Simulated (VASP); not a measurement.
Here is a VASP 6.6.1 calculation.

The input INCAR:

```
SYSTEM = Al
  PREC = Accurate
  ENCUT = 500
  EDIFF = 1E-6
  ISMEAR = 0
  SIGMA = 0.15
  LREAL = .FALSE.
  LASPH = .TRUE.
  NELM = 120
  ALGO = Normal
  ISIF = 2
  LWAVE = .FALSE.
  LCHARG = .FALSE.
  GGA = PS
  IVDW = 12
  NBANDS = 10
  GGA_COMPAT = .FALSE.
```

The input KPOINTS:

```
regular mesh
0
G
  24 24 14
  0 0 0
```

File POSCAR:

```
Al
1.0
    2.8040925965      0.0000000000      0.0000000000
   -1.4020462982      2.4284154232      0.0000000000
    0.0000000000      0.0000000000      4.7906343677
Al
2
Direct
    0.6666666667      0.3333333333      0.7500000000
    0.3333333333      0.6666666667      0.2500000000
```

Potentials or basis: VASP PAW PBE potentials, release 64 (Al).

Command:

```sh
$ cat potpaw_PBE.64/Al/POTCAR > POTCAR
$ mpirun -np 1 vasp_std > vasp.out
```

Question: Predict the band gap on the k mesh.

Answer: Zero (bands 3 and 4 overlap by 6.93 eV).

Question: What does it give for the dispersion energy per atom?

Answer: -0.321 eV.

Question: Estimate the pressure.

Answer: -3.0 GPa.

Stress tensor (GPa, compression positive):
```
-2.14  0.00  0.00
 0.00 -2.14  0.00
 0.00  0.00 -4.63
```

Caveat: three body term missing; the PAW data sets were made with another functional, which shifts forces and pressure a little.

Time and hardware: the PBEsol+D3(BJ) single point behind this (2 atoms in its input) took 71 s on one MPI rank of Intel Xeon 8481C. The host was shared, so the time is rough.
